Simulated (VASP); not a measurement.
# Sr2RhSe4 (I4/mmm) in VASP: single point with PBE

Aim: the single point of Sr2RhSe4 with PBE.

Program: VASP 6.6.1. These are calculated values, not measurements. Logs are shortened: lines on timing, memory, paths and dates and some standing lists are left out, and cuts for length are marked.

### 1 The cell of the first run

The structure is tetragonal, space group I4/mmm (No. 139). Conventional cell: a = 4.611 Å, b = 4.611 Å, c = 15.203 Å, α = 90.00°, β = 90.00°, γ = 90.00°. Sr (site symmetry 4mm) has 9 Se at 2.91 to 3.27 Å and 4 Rh at 3.95 Å within 4.0 Å. Within 3.0 Å of Rh (site symmetry 4/mmm) lie 6 Se at 2.31 to 2.46 Å. Within 3.0 Å of Se (site symmetry mmm) lie 2 Rh at 2.31 Å. Se (site symmetry 4mm) has 1 Rh at 2.46 Å and 5 Sr at 2.91 to 3.27 Å and 4 Se at 3.37 Å within 3.4 Å.

### 2 Single point, PBE

The input, POSCAR:

```
Sr2RhSe4
1.0
    0.0000000000      4.6106050000      0.0000000000
    4.6106050000      0.0000000000      0.0000000000
    2.3053020000      2.3053020000     -7.6015320000
Sr Rh Se
2 1 4
Direct
    0.1468400000      0.1468400000      0.7063200000
    0.8531600000      0.8531600000      0.2936800000
    0.5000000000      0.5000000000      0.0000000000
    0.5000000000      0.0000000000      0.0000000000
    0.0000000000      0.5000000000      0.0000000000
    0.3381000000      0.3381000000      0.3238000000
    0.6619000000      0.6619000000      0.6762000000
```

The input, INCAR.step1:

```
SYSTEM = Sr2RhSe4
PREC = Accurate
ENCUT = 400
EDIFF = 1E-6
ISMEAR = -1
SIGMA = 0.1
LREAL = .False.
LASPH = .True.
NELM = 120
ALGO = Normal
ISIF = 2
LWAVE = .False.
LCHARG = .True.
LMAXMIX = 4
GGA = PE
NBANDS = 38
GGA_COMPAT = .False.
NEDOS = 2001
LORBIT = 11
```

The input, KPOINTS.step1:

```
regular mesh
0
Gamma
  8 8 8
  0 0 0
```

The input, INCAR.step2:

```
SYSTEM = Sr2RhSe4
PREC = Accurate
ENCUT = 400
EDIFF = 1E-6
ISMEAR = -5
SIGMA = 0.1
LREAL = .False.
LASPH = .True.
NELM = 120
ALGO = Normal
ISIF = 2
LWAVE = .False.
LCHARG = .False.
LMAXMIX = 4
GGA = PE
LORBIT = 10
NEDOS = 1001
ICHARG = 11
GGA_COMPAT = .False.
```

The input, KPOINTS.step2:

```
regular mesh
0
Gamma
  12 12 12
  0 0 0
```

Potentials or basis: VASP PAW PBE potentials, release 64 (Sr_sv, Rh_pv, Se).

Launch:

```sh
$ cat potpaw_PBE.64/Sr_sv/POTCAR potpaw_PBE.64/Rh_pv/POTCAR potpaw_PBE.64/Se/POTCAR > POTCAR
$ cp INCAR.step1 INCAR
$ cp KPOINTS.step1 KPOINTS
$ mpirun -np 1 vasp_std > vasp.out
$ cp INCAR.step2 INCAR
$ cp KPOINTS.step2 KPOINTS
$ mpirun -np 1 vasp_std > vasp.out
```

OUTCAR:

```text
SYSTEM = Sr2RhSe4
   PREC = Accurate
   ENCUT = 400
   EDIFF = 1E-6
   ISMEAR = -5
   LREAL = .False.
   LASPH = .True.
   NELM = 120
   ISIF = 2
   GGA = PE
   LORBIT = 10
   ICHARG = 11

 ion  position               nearest neighbor table
   1  0.147  0.147  0.706-   6 2.91   5 3.21   4 3.21   5 3.21   4 3.21   7 3.27   7 3.27   7 3.27
                             7 3.27   3 3.95   3 3.95   3 3.95   3 3.95   2 4.46   2 4.52   2 4.52
   2  0.853  0.853  0.294-   7 2.91   5 3.21   4 3.21   5 3.21   4 3.21   6 3.27   6 3.27   6 3.27
                             6 3.27   3 3.95   3 3.95   3 3.95   3 3.95   1 4.46   1 4.52   1 4.52
   3  0.500  0.500  0.000-   4 2.31   5 2.31   4 2.31   5 2.31   6 2.46   7 2.46   1 3.95   2 3.95
                             2 3.95   1 3.95   2 3.95   1 3.95   1 3.95   2 3.95
   4  0.500  0.000  0.000-   3 2.31   3 2.31   1 3.21   2 3.21   1 3.21   2 3.21
   5  0.000  0.500  0.000-   3 2.31   3 2.31   1 3.21   2 3.21   2 3.21   1 3.21
   6  0.338  0.338  0.324-   3 2.46   1 2.91   2 3.27   2 3.27   2 3.27   2 3.27
   7  0.662  0.662  0.676-   3 2.46   2 2.91   1 3.27   1 3.27   1 3.27   1 3.27

  LATTYP: Found a body centered tetragonal cell.
 ALAT       =     4.6106050000
 C/A-ratio  =     3.2974119449

  Lattice vectors:

 A1 = (  -2.3053020000,   2.3053030000,   7.6015320000)
 A2 = (   2.3053030000,  -2.3053020000,   7.6015320000)
 A3 = (   2.3053020000,   2.3053020000,  -7.6015320000)

Analysis of symmetry for initial positions (statically):
=====================================================================
 Subroutine PRICEL returns:
 Original cell was already a primitive cell.

 Routine SETGRP: Setting up the symmetry group for a
 body centered tetragonal supercell.

 Subroutine GETGRP returns: Found 16 space group operations
 (whereof 16 operations were pure point group operations)
 out of a pool of 16 trial point group operations.

The static configuration has the point symmetry D_4h.

Analysis of symmetry for dynamics (positions and initial velocities):
=====================================================================
 Subroutine PRICEL returns:
 Original cell was already a primitive cell.

 Routine SETGRP: Setting up the symmetry group for a
 body centered tetragonal supercell.

 Subroutine GETGRP returns: Found 16 space group operations
 (whereof 16 operations were pure point group operations)
 out of a pool of 16 trial point group operations.

The dynamic configuration has the point symmetry D_4h.

 Subroutine INISYM returns: Found 16 space group operations
 (whereof 16 operations are pure point group operations),
[... 124 lines left out ...]
   EFERMI_NEDOS =   21; number of points for ismear=-14 and -15
   IALGO  =     38    algorithm
   IMIX   =      4    mixing-type and parameters
     AMIX     =   0.40;   BMIX     =  1.00
     AMIX_MAG =   1.60;   BMIX_MAG =  1.00
  volume/ion in A,a.u.               =      23.08       155.78
  Fermi-wavevector in a.u.,A,eV,Ry     =   1.170092  2.211152 18.627930  1.369114
  Thomas-Fermi vector in A             =   2.306555
   LORBIT       =     10    0 simple, 1 ext, 2 COOP (PROOUT), +10 PAW based schemes
   GGA     = PE    functional components
   LHFCALC =     F    Hartree Fock is set to
   AEXX    =    0.0000 exact exchange contribution
   IVDW    =     0    specifies the selected vdW correction
   LEPSILON=     F    determine dielectric tensor
   LRPA    =     F    only Hartree local field effects (RPA)
 non-spin polarized calculation
 Fermi weights with tetrahedron method with Bloechl corrections
  energy-cutoff  :      400.00
  volume of cell :      161.59
 maximum number of plane-waves:      2963

 number of electron      59.0000006 magnetization

 Free energy of the ion-electron system (eV)
  ---------------------------------------------------
  ext. energy  EPLUGINS =         0.00000000
  ---------------------------------------------------
  free energy    TOTEN  =       -30.78873805 eV

  energy without entropy =      -30.78873805  energy(sigma->0) =      -30.78873805

 E-fermi :   4.3724     XC(G=0):  -9.9698

 val. band max:        4.3889823221   @ k =   0.5000   0.5000   0.1667
 cond. band min:       4.2522465160   @ k =  -0.2500   0.0000   0.1667
 fundamental gap:     -0.1367358061
 Fermi energy:         4.3723943797

 k-point     1 :       0.0000    0.0000    0.0000
  band No.  band energies     occupation
      1     -42.3372      2.00000
      2     -42.3372      2.00000
      3     -42.2599      2.00000
      4     -30.2441      2.00000
      5     -30.2365      2.00000
      6     -12.5613      2.00000
[... 901 lines left out ...]
     34       8.8015      0.00000
     35       9.0668      0.00000

 [... further k-points ...]

------------------------ aborting loop because EDIFF is reached ----------------------------------------

  FORCE on cell =-STRESS in cart. coord.  units (eV):
  Direction    XX          YY          ZZ          XY          YZ          ZX
  --------------------------------------------------------------------------------------
  -------------------------------------------------------------------------------------
  Total       13.4069138     13.4069138     11.0202939      0.0000000      0.0000007      0.0000007
  in kB      132.9298265    132.9298265    109.2664407      0.0000000      0.0000072      0.0000072
  external PRESSURE =     125.0420312 kB  Pullay stress =       0.0000000 kB

 VOLUME and BASIS-vectors are now :
 -----------------------------------------------------------------------------
  energy-cutoff  :      400.00
  volume of cell :      161.59
      direct lattice vectors                 reciprocal lattice vectors
     0.000000000  4.610605000  0.000000000     0.000000000  0.216891276  0.065776200
     4.610605000  0.000000000  0.000000000     0.216891276  0.000000000  0.065776200
     2.305302000  2.305302000 -7.601532000     0.000000000  0.000000000 -0.131552429

 POSITION                                       TOTAL-FORCE (eV/Angst)
 -----------------------------------------------------------------------------------
      2.30530      2.30530     -5.36911        -0.000000     -0.000000     -0.200579
      4.61060      4.61060     -2.23242         0.000000      0.000000      0.200579
      2.30530      2.30530      0.00000         0.000000      0.000000     -0.000000
      0.00000      2.30530      0.00000        -0.000000     -0.000000     -0.000000
      2.30530      0.00000      0.00000         0.000000      0.000000     -0.000000
      2.30530      2.30530     -2.46138        -0.000000     -0.000000     -0.996870
      4.61060      4.61060     -5.14016         0.000000      0.000000      0.996870
 -----------------------------------------------------------------------------------
    total drift:                                0.000000      0.000000     -0.000000

  FREE ENERGIE OF THE ION-ELECTRON SYSTEM (eV)
  ---------------------------------------------------
  free  energy   TOTEN  =       -30.7887380467 eV

  energy  without entropy=      -30.7887380467  energy(sigma->0) =      -30.78873805

 total charge

# of ion       s       p       d       tot
------------------------------------------
    1        2.007   5.765   0.223   7.995
    2        2.007   5.765   0.223   7.995
    3        0.388   6.351   7.378  14.117
    4        1.475   2.397   0.075   3.947
    5        1.475   2.397   0.075   3.947
    6        1.449   2.434   0.023   3.906
    7        1.449   2.434   0.023   3.906
--------------------------------------------------
tot         10.249  27.542   8.021  45.813
```

OUTCAR.step1:

```text
SYSTEM = Sr2RhSe4
   PREC = Accurate
   ENCUT = 400
   EDIFF = 1E-6
   ISMEAR = -1
   LREAL = .False.
   LASPH = .True.
   NELM = 120
   ISIF = 2
   GGA = PE
   LORBIT = 11

 ion  position               nearest neighbor table
[... 1230 lines left out ...]
  free  energy   TOTEN  =       -30.8845478544 eV

  energy  without entropy=      -30.6951092737  energy(sigma->0) =      -30.78982856

 total charge

# of ion       s       p       d       tot
------------------------------------------
    1        2.007   5.765   0.222   7.994
    2        2.007   5.765   0.222   7.994
    3        0.390   6.355   7.378  14.123
    4        1.476   2.402   0.077   3.955
    5        1.476   2.402   0.077   3.955
    6        1.449   2.429   0.023   3.901
    7        1.449   2.429   0.023   3.901
--------------------------------------------------
tot         10.253  27.547   8.022  45.822
```

OSZICAR.step1:

```text
N       E                     dE             d eps       ncg     rms          rms(c)
DAV:   1     0.352873752993E+03    0.35287E+03   -0.26108E+04  5004   0.116E+03
DAV:   2    -0.637678893748E+01   -0.35925E+03   -0.34916E+03  5314   0.296E+02
DAV:   3    -0.312905981371E+02   -0.24914E+02   -0.24617E+02  6440   0.666E+01
DAV:   4    -0.321518809252E+02   -0.86128E+00   -0.85818E+00  6674   0.105E+01
DAV:   5    -0.321699268763E+02   -0.18046E-01   -0.18043E-01  6000   0.139E+00    0.298E+01
DAV:   6    -0.326743667232E+02   -0.50444E+00   -0.34002E+01  5152   0.267E+01    0.201E+01
DAV:   7    -0.311452714945E+02    0.15291E+01   -0.12697E+01  5074   0.256E+01    0.121E+01
DAV:   8    -0.308933835779E+02    0.25189E+00   -0.13817E+00  5276   0.624E+00    0.213E+00
DAV:   9    -0.308851528022E+02    0.82308E-02   -0.15474E-01  5758   0.189E+00    0.753E-01
DAV:  10    -0.308852392295E+02   -0.86427E-04   -0.21768E-02  5304   0.636E-01    0.321E-01
DAV:  11    -0.308844475876E+02    0.79164E-03   -0.53514E-03  5480   0.390E-01    0.939E-02
DAV:  12    -0.308845124355E+02   -0.64848E-04   -0.36184E-04  5860   0.790E-02    0.473E-02
DAV:  13    -0.308845496244E+02   -0.37189E-04   -0.10924E-04  5652   0.510E-02    0.255E-02
DAV:  14    -0.308845473618E+02    0.22626E-05   -0.66640E-05  5396   0.441E-02    0.599E-03
DAV:  15    -0.308845478544E+02   -0.49256E-06   -0.41435E-06  4442   0.104E-02
   1 F= -.30884548E+02 E0= -.30789829E+02  d E =-.189439E+00
```

Wall time 17 min (1 thread of Intel Xeon 8259CL, shared host); peak memory 0.64 GiB.

What came out:

```yaml
Valence_electrons_inside_the_program's_atomic_spheres: Sr 8.00; Rh 14.12; Se 3.95, 3.91 (each value once)
```

Caveat: an odd number of electrons without spin polarisation forces a metal; a magnetic or distorted state may lie lower.
